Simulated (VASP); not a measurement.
# Cr (P6_3/mmc) in VASP: further runs, part 2 of 2

VASP 6.6.1.

## (3) Single point, LDA (volume scaled by 1.12)

Contents of INCAR:

```
SYSTEM = Cr
ALGO = Normal ; EDIFF = 1E-6
ENCUT = 520 ; GGA = CA
ISIF = 2 ; ISMEAR = -1
LASPH = .True. ; LCHARG = .False.
LREAL = .False. ; LWAVE = .False.
NBANDS = 19 ; NELM = 60
PREC = Accurate ; SIGMA = 0.1
```

Contents of KPOINTS:

```
k-points
0
Gamma
  17 17 8
  0 0 0
```

Contents of POSCAR:

```
Cr
1.0
    2.5297916894      0.0000000000      0.0000000000
   -1.2648958447      2.1908638693      0.0000000000
    0.0000000000      0.0000000000      4.5126891031
Cr
2
Direct
    0.3333333333      0.6666666667      0.2500000000
    0.6666666667      0.3333333333      0.7500000000
```

Potentials or basis: VASP PAW LDA potentials, release 64 (Cr_pv).

Launch:

```bash
$ cat potpaw_LDA.64/Cr_pv/POTCAR > POTCAR
$ mpirun -np 1 vasp_std > vasp.out
```

OUTCAR:

```text
SYSTEM = Cr
   EDIFF = 1E-6
   ENCUT = 520
   GGA = CA
   ISIF = 2
   ISMEAR = -1
   LASPH = .True.
   LREAL = .False.
   NELM = 60
   PREC = Accurate

 ion  position               nearest neighbor table
   1  0.333  0.667  0.250-   2 2.69   2 2.69   2 2.69   2 2.69   2 2.69   2 2.69
   2  0.667  0.333  0.750-   1 2.69   1 2.69   1 2.69   1 2.69   1 2.69   1 2.69

  LATTYP: Found a hexagonal cell.
 ALAT       =     2.5297916894
 C/A-ratio  =     1.7838184551

  Lattice vectors:

 A1 = (   2.5297916894,   0.0000000000,   0.0000000000)
 A2 = (  -1.2648958447,   2.1908638693,   0.0000000000)
 A3 = (   0.0000000000,   0.0000000000,   4.5126891031)

Analysis of symmetry for initial positions (statically):
=====================================================================
 Subroutine PRICEL returns:
 Original cell was already a primitive cell.

 Routine SETGRP: Setting up the symmetry group for a
 hexagonal supercell.

 Subroutine GETGRP returns: Found 24 space group operations
 (whereof 12 operations were pure point group operations)
 out of a pool of 24 trial point group operations.

[... 155 lines left out ...]

 Free energy of the ion-electron system (eV)
  ---------------------------------------------------
  ext. energy  EPLUGINS =         0.00000000
  ---------------------------------------------------
  free energy    TOTEN  =       -20.24172199 eV

  energy without entropy =      -20.12627287  energy(sigma->0) =      -20.18399743

 E-fermi :   9.5198     XC(G=0): -13.5211

 val. band max:        9.5089752028   @ k =   0.0000   0.0000   0.0000
 cond. band min:       9.5216723237   @ k =   0.0588   0.0588   0.3750
 fundamental gap:      0.0126971209
 Fermi energy:         9.5198038467

 k-point     1 :       0.0000    0.0000    0.0000
  band No.  band energies     occupation
      1     -33.3070      2.00000
      2     -32.7192      2.00000
      3     -32.5767      2.00000
      4     -32.5767      2.00000
      5     -32.5193      2.00000
      6     -32.5193      2.00000
[... 505 lines left out ...]
      6     -32.6729      2.00000
[... 11 lines left out ...]
     18      15.1757      0.00000
     19      15.1789      0.00000

 [... further k-points ...]
[... 5 lines left out ...]
  --------------------------------------------------------------------------------------
  -------------------------------------------------------------------------------------
  Total       -3.9486755     -3.9486755     -3.5644065      0.0000000      0.0000000      0.0000000
  in kB     -252.9452104   -252.9452104   -228.3296104      0.0000000      0.0000000      0.0000000
  external PRESSURE =    -244.7400104 kB  Pullay stress =       0.0000000 kB

 VOLUME and BASIS-vectors are now :
 -----------------------------------------------------------------------------
  energy-cutoff  :      520.00
  volume of cell :       25.01
      direct lattice vectors                 reciprocal lattice vectors
     2.529791689  0.000000000  0.000000000     0.395289464  0.228220478  0.000000000
    -1.264895845  2.190863869  0.000000000     0.000000000  0.456440956  0.000000000
     0.000000000  0.000000000  4.512689103     0.000000000  0.000000000  0.221597362

 POSITION                                       TOTAL-FORCE (eV/Angst)
 -----------------------------------------------------------------------------------
     -0.00000      1.46058      1.12817         0.000000     -0.000000      0.000000
      1.26490      0.73029      3.38452        -0.000000      0.000000      0.000000
 -----------------------------------------------------------------------------------
    total drift:                               -0.000000      0.000000     -0.000000

  FREE ENERGIE OF THE ION-ELECTRON SYSTEM (eV)
  ---------------------------------------------------
  free  energy   TOTEN  =       -20.2417219923 eV

  energy  without entropy=      -20.1262728700  energy(sigma->0) =      -20.18399743
```

Run time: 51 s. Hardware: 1 thread of Intel Xeon Platinum 8488C (Sapphire Rapids), shared host; peak memory 0.17 GiB.

What came out:

```
Free energy            : -20.2417 eV
Pressure               : -24.5 GPa
Band gap on the k mesh : zero (band 12 reaches 10.39 eV, above the bottom of band 13 at 9.22 eV)
```

Stress tensor (GPa, compression positive):
```
-25.29   0.00   0.00
  0.00 -25.29   0.00
  0.00   0.00 -22.83
```

Caveat: the cell differs from its parent crystal (volume scaled by 1.12); the run has no spin polarisation. Spin polarisation is off, so any magnetic state and its effect on volume and gap are missing.

## (4) Single point, LDA

This run uses another cell than the first one, of 11.17 Å³/atom, 0.926 times its volume.

Contents of INCAR:

```
PREC = Accurate ; ENCUT = 520
EDIFF = 1E-7 ; ISMEAR = -1
SIGMA = 0.1 ; LREAL = False
LASPH = True ; NELM = 80
ALGO = Normal ; ISIF = 2
LWAVE = False ; LCHARG = False
NBANDS = 19
```

Contents of KPOINTS:

```
Automatic mesh
0
Gamma
  24 24 12
```

Contents of POSCAR:

```
Cr
1.0
    2.4360082455      0.0000000000      0.0000000000
   -1.2180041228      2.1096450244      0.0000000000
    0.0000000000      0.0000000000      4.3453964652
Cr
2
Direct
    0.3333333333      0.6666666667      0.2500000000
    0.6666666667      0.3333333333      0.7500000000
```

Launch:

```bash
$ cat potpaw_LDA.64/Cr_pv/POTCAR > POTCAR
$ mpirun -np 1 vasp_std > vasp.out
```

Wall time 92 s (1 thread of Intel Xeon Platinum 8488C (Sapphire Rapids), shared host); peak memory 0.24 GiB.

The run converged. Its results:

```
Free energy            : -20.4660 eV
Pressure               : 0.1 GPa
Band gap on the k mesh : zero (band 12 reaches 12.11 eV, above the bottom of band 13 at 10.71 eV)
```

Stress tensor (GPa, compression positive):
```
0.13 0.00 0.00
0.00 0.13 0.00
0.00 0.00 0.03
```

Levels at points of the mesh, in eV from the Fermi level:
| k point | band 9 | band 10 | band 11 | band 12 | band 13 | band 14 | band 15 | band 16 |
| --- | --- | --- | --- | --- | --- | --- | --- | --- |
| (0.00, 0.00, 0.00) | -1.30 | -0.41 | -0.41 | -0.04 | -0.04 | -0.02 | 1.11 | 1.11 |
| (0.50, 0.00, 0.00) | -3.66 | -1.02 | -0.50 | -0.27 | -0.23 | 2.49 | 3.07 | 3.21 |
| (0.00, 0.00, 0.50) | -1.70 | -1.70 | -0.39 | -0.39 | -0.39 | -0.39 | 1.92 | 1.92 |
| (0.50, 0.00, 0.50) | -2.69 | -2.69 | 0.97 | 0.97 | 1.47 | 1.47 | 3.15 | 3.15 |

Caveat: the run has no spin polarisation.

## (5) The runs side by side

| cell | k mesh | gap on the mesh (eV) | pressure (GPa) |
| --- | --- | --- | --- |
| a = 2.499, b = 2.499, c = 4.458 Å, angles 90.0, 90.0, 120.0°, 2 atoms | 17 × 17 × 8 | none | -17.9 |
| a = 2.530, b = 2.530, c = 4.513 Å, angles 90.0, 90.0, 120.0°, 2 atoms | 17 × 17 × 8 | none | -24.5 |
| a = 2.436, b = 2.436, c = 4.345 Å, angles 90.0, 90.0, 120.0°, 2 atoms | 24 × 24 × 12 | none | 0.1 |

Alike in all rows: task single point; level LDA; potentials or basis VASP PAW LDA potentials, release 64 (Cr_pv); no spin polarisation; cutoff (eV) 520; smearing fermi-dirac 0.1 eV.

Caveats: the run has no spin polarisation.

Total energies depend on the potentials used, so only differences within one code and one set of settings carry meaning.
